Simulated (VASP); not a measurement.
# BaTiO3 (Amm2) in VASP: further runs, part 2 of 2

VASP 6.6.1.

## Step 5: Single point, PBE

This run uses another cell than the first one, of 13.39 Å³/atom.

Contents of INCAR:

```
PREC     = Accurate       # precision mode
ENCUT    = 520            # plane-wave cutoff, eV
EDIFF    = 1E-6           # SCF threshold, eV
ISMEAR   = 0              # smearing method
SIGMA    = 0.01           # smearing width, eV
LREAL    = F              # projectors in reciprocal space
LASPH    = T              # aspherical terms in the spheres
NELM     = 100            # most SCF steps
ALGO     = Normal         # electronic algorithm
ISIF     = 2              # what is computed and relaxed
LWAVE    = F              # write WAVECAR
LCHARG   = F              # write CHGCAR
GGA      = PE             # functional
NBANDS   = 28             # bands
```

Contents of KPOINTS:

```
Automatic mesh
0
Gamma
  6 6 6
```

Contents of POSCAR:

```
BaTiO3
1.0
    3.9726372491      0.0000000000      0.0000000000
    0.0000000000      2.8903542868      2.9158685419
    0.0000000000     -2.8903542868      2.9158685419
Ba Ti O
1 1 3
Direct
    0.0000000000      0.0117178196      0.0117178196
    0.5000000000      0.5279341930      0.5279341930
    0.0000000000      0.4874475652      0.4874475652
    0.5000000000      0.4932581923      0.9765222300
    0.5000000000      0.9765222300      0.4932581923
```

On the command line:

```
cat potpaw_PBE.64/Ba_sv/POTCAR potpaw_PBE.64/Ti_sv/POTCAR potpaw_PBE.64/O/POTCAR > POTCAR
mpirun -np 1 vasp_std > vasp.out
```

Run time: 77 s. Hardware: 1 thread of Intel Xeon 6975P-C (Granite Rapids), shared host; peak memory 0.24 GiB.

The run converged. Its results:

| Property | Result |
| --- | --- |
| Free energy | -40.0526 eV |
| Pressure | 1.6 GPa |
| Largest force | 0.092 eV/Å |
| Band gap on the k mesh | 2.35 eV (least direct gap 2.89 eV) |

Forces on the atoms (eV/Å):
```
Ba   0.000  0.000 -0.046
Ti   0.000  0.000 -0.092
O    0.000  0.000  0.021
O    0.000 -0.035  0.059
O    0.000  0.035  0.059
```

Stress tensor (GPa, compression positive):
```
1.52 0.00 0.00
0.00 1.64 0.00
0.00 0.00 1.56
```

Levels at points of the mesh, in eV from the valence-band top:
| k point | band 16 | band 17 | band 18 | band 19 | band 20 | band 21 | band 22 | band 23 | band 24 | band 25 |
| --- | --- | --- | --- | --- | --- | --- | --- | --- | --- | --- |
| (0.00, 0.00, 0.00) | -1.39 | -1.12 | -0.72 | -0.63 | -0.54 | 2.35 | 2.66 | 2.70 | 4.38 | 4.44 |
| (0.50, 0.00, 0.00) | -2.18 | -1.64 | -1.46 | -1.34 | -1.20 | 2.77 | 3.61 | 3.89 | 4.34 | 5.62 |
| (0.00, 0.50, 0.00) | -1.87 | -1.78 | -1.65 | -1.06 | -0.82 | 2.60 | 3.71 | 3.71 | 4.37 | 5.92 |
| (0.50, 0.50, 0.00) | -2.58 | -1.70 | -0.99 | -0.94 | -0.08 | 3.74 | 3.77 | 4.09 | 4.65 | 7.43 |
| (0.00, 0.50, 0.50) | -2.59 | -1.59 | -0.98 | -0.87 | -0.35 | 3.68 | 3.78 | 3.95 | 5.08 | 7.28 |
| (0.50, 0.50, 0.50) | -2.45 | -2.39 | -0.27 | -0.04 | 0.00 | 4.13 | 4.18 | 4.36 | 6.21 | 6.42 |

Caveat: spin-orbit coupling is left out, which moves the levels of the heavy elements. A k mesh can miss the band edges.

## Step 6: Single point, PBE (13.79 Å³/atom)

This run uses another cell than the first one, of 13.79 Å³/atom.

Contents of INCAR:

```
ALGO = Normal
EDIFF = 1E-6
ENCUT = 520
GGA = PE
ISIF = 2
ISMEAR = 0
LASPH = T
LCHARG = F
LREAL = F
LWAVE = F
NBANDS = 28
NELM = 80
PREC = Accurate
SIGMA = 0.01
```

Contents of KPOINTS:

```
k-points
0
Gamma
  6 6 6
```

POSCAR: that of step 5 with these lines changed.

```diff
@@ -2,5 +2,5 @@
 1.0
-    3.9726372491      0.0000000000      0.0000000000
-    0.0000000000      2.8903542868      2.9158685419
-    0.0000000000     -2.8903542868      2.9158685419
+    4.0119728494      0.0000000000      0.0000000000
+    0.0000000000      2.9189735172      2.9447404052
+    0.0000000000     -2.9189735172      2.9447404052
 Ba Ti O
```

Potentials or basis: VASP PAW PBE potentials, release 64 (Ba_sv, Ti_sv, O).

On the command line:

```
cat potpaw_PBE.64/Ba_sv/POTCAR potpaw_PBE.64/Ti_sv/POTCAR potpaw_PBE.64/O/POTCAR > POTCAR
mpirun -np 1 vasp_std > vasp.out
```

OUTCAR:

```text
EDIFF = 1E-6
   ENCUT = 520
   GGA = PE
   ISIF = 2
   ISMEAR = 0
   LASPH = T
   LREAL = F
   NELM = 80
   PREC = Accurate

 ion  position               nearest neighbor table
   1  0.000  0.012  0.012-   3 2.80   4 2.83   5 2.83   4 2.83   5 2.83   3 2.92   3 2.92   5 2.94
                             4 2.94   5 2.94   4 2.94   3 3.09   2 3.48   2 3.48   2 3.54   2 3.54
   2  0.500  0.528  0.528-   4 1.86   5 1.86   3 2.02   3 2.02   5 2.29   4 2.29   1 3.48   1 3.48
                             1 3.54   1 3.54   1 3.54   1 3.54   1 3.64   1 3.64
[... 954 lines left out ...]
  -------------------------------------------------------------------------------------
  Total       -1.2623695     -1.2693182     -1.1358641      0.0000000      0.0000000      0.0000000
  in kB      -29.3245883    -29.4860057    -26.3858930      0.0000000      0.0000000      0.0000000
  external PRESSURE =     -28.3988290 kB  Pullay stress =       0.0000000 kB

 VOLUME and BASIS-vectors are now :
 -----------------------------------------------------------------------------
  energy-cutoff  :      520.00
  volume of cell :       68.97
      direct lattice vectors                 reciprocal lattice vectors
     4.011972849  0.000000000  0.000000000     0.249253930  0.000000000  0.000000000
     0.000000000  2.918973517  2.944740405     0.000000000  0.171293092  0.169794254
     0.000000000 -2.918973517  2.944740405     0.000000000 -0.171293092  0.169794254

 POSITION                                       TOTAL-FORCE (eV/Angst)
 -----------------------------------------------------------------------------------
      0.00000      0.00000      0.06901         0.000000      0.000000     -0.008222
      2.00599      0.00000      3.10926         0.000000      0.000000      0.247623
      0.00000      0.00000      2.87081         0.000000      0.000000      0.048329
      2.00599     -1.41063      4.32812         0.000000      0.189861     -0.143865
      2.00599      1.41063      4.32812         0.000000     -0.189861     -0.143865
 -----------------------------------------------------------------------------------
    total drift:                                0.000000      0.000000      0.000746

  FREE ENERGIE OF THE ION-ELECTRON SYSTEM (eV)
  ---------------------------------------------------
  free  energy   TOTEN  =       -40.0460460039 eV

  energy  without entropy=      -40.0460460039  energy(sigma->0) =      -40.04604600
```

OSZICAR:

```text
N       E                     dE             d eps       ncg     rms          rms(c)
DAV:   1     0.431692037946E+03    0.43169E+03   -0.20826E+04  2912   0.153E+03
DAV:   2    -0.266361317870E+01   -0.43436E+03   -0.41388E+03  3288   0.421E+02
DAV:   3    -0.484528090242E+02   -0.45789E+02   -0.45340E+02  4028   0.134E+02
DAV:   4    -0.506992838930E+02   -0.22465E+01   -0.22409E+01  4404   0.259E+01
DAV:   5    -0.507678932485E+02   -0.68609E-01   -0.68596E-01  3908   0.346E+00    0.228E+01
DAV:   6    -0.404118043826E+02    0.10356E+02   -0.58097E+01  4440   0.666E+01    0.106E+01
DAV:   7    -0.403076866586E+02    0.10412E+00   -0.13634E+01  4032   0.272E+01    0.703E+00
DAV:   8    -0.400776419555E+02    0.23004E+00   -0.58882E-01  3504   0.686E+00    0.402E+00
DAV:   9    -0.400921185669E+02   -0.14477E-01   -0.62823E-01  4336   0.727E+00    0.205E+00
DAV:  10    -0.400513021907E+02    0.40816E-01   -0.20734E-01  3720   0.417E+00    0.614E-01
DAV:  11    -0.400464071838E+02    0.48950E-02   -0.17025E-02  4044   0.102E+00    0.231E-01
DAV:  12    -0.400460229779E+02    0.38421E-03   -0.20001E-03  3900   0.309E-01    0.393E-02
DAV:  13    -0.400460823834E+02   -0.59405E-04   -0.21004E-04  4204   0.962E-02    0.523E-02
DAV:  14    -0.400460450453E+02    0.37338E-04   -0.12854E-04  3664   0.113E-01    0.138E-02
DAV:  15    -0.400460462762E+02   -0.12308E-05   -0.11556E-05  3656   0.199E-02    0.473E-03
DAV:  16    -0.400460460039E+02    0.27230E-06   -0.15838E-06  2628   0.122E-02
   1 F= -.40046046E+02 E0= -.40046046E+02  d E =-.194685E-53
```

It took 45 s on 1 thread of Intel Xeon 6975P-C (Granite Rapids), shared host; peak memory 0.24 GiB.

Results:

```yaml
Free_energy: -40.0460 eV
Pressure: -2.8 GPa
Largest_force: 0.248 eV/Å
Band_gap_on_the_k_mesh: 2.27 eV (least direct gap 2.83 eV)
```

Forces on the atoms (eV/Å):
```
Ba   0.000  0.000 -0.008
Ti   0.000  0.000  0.248
O    0.000  0.000  0.048
O    0.000  0.190 -0.144
O    0.000 -0.190 -0.144
```

Levels at points of the mesh, in eV from the valence-band top:
```tsv
k point	band 18	band 19	band 20	band 21	band 22	band 23
(0.00, 0.00, 0.00)	-0.72	-0.63	-0.55	2.27	2.56	2.61
(0.50, 0.00, 0.00)	-1.43	-1.32	-1.19	2.67	3.47	3.74
(0.00, 0.50, 0.00)	-1.62	-1.05	-0.82	2.50	3.56	3.56
(0.50, 0.50, 0.00)	-1.00	-0.94	-0.08	3.58	3.61	3.92
(0.00, 0.50, 0.50)	-0.99	-0.87	-0.34	3.54	3.62	3.79
(0.50, 0.50, 0.50)	-0.27	-0.04	0.00	3.96	4.01	4.18
```

Caveat: spin-orbit coupling is left out, which moves the levels of the heavy elements.

## Step 7: The runs side by side

```tsv
cell	gap on the mesh (eV)	pressure (GPa)	largest force (eV/Å)
a = 3.892, b = 4.022, c = 4.022 Å, angles 89.5, 90.0, 90.0°, 5 atoms, atomic positions A	2.50	12.9	0.88
a = 3.963, b = 4.053, c = 4.053 Å, angles 89.7, 90.0, 90.0°, 5 atoms, atomic positions B	2.25	4.9	0.16
a = 3.933, b = 4.064, c = 4.064 Å, angles 89.5, 90.0, 90.0°, 5 atoms, atomic positions A	2.42	6.8	0.47
a = 3.973, b = 4.106, c = 4.106 Å, angles 89.5, 90.0, 90.0°, 5 atoms, atomic positions A	2.35	1.6	0.09
a = 4.012, b = 4.146, c = 4.146 Å, angles 89.5, 90.0, 90.0°, 5 atoms, atomic positions A	2.27	-2.8	0.25
```

Alike in all rows: task single point; level PBE; potentials or basis VASP PAW PBE potentials, release 64 (Ba_sv, Ti_sv, O); no spin polarisation; k mesh 6 × 6 × 6; cutoff (eV) 520; smearing gaussian 0.01 eV.

Caveats: spin-orbit coupling is left out, which moves the levels of the heavy elements; the cell stands under pressure (at least some runs).

Total energies depend on the potentials used, so only differences within one code and one set of settings carry meaning.
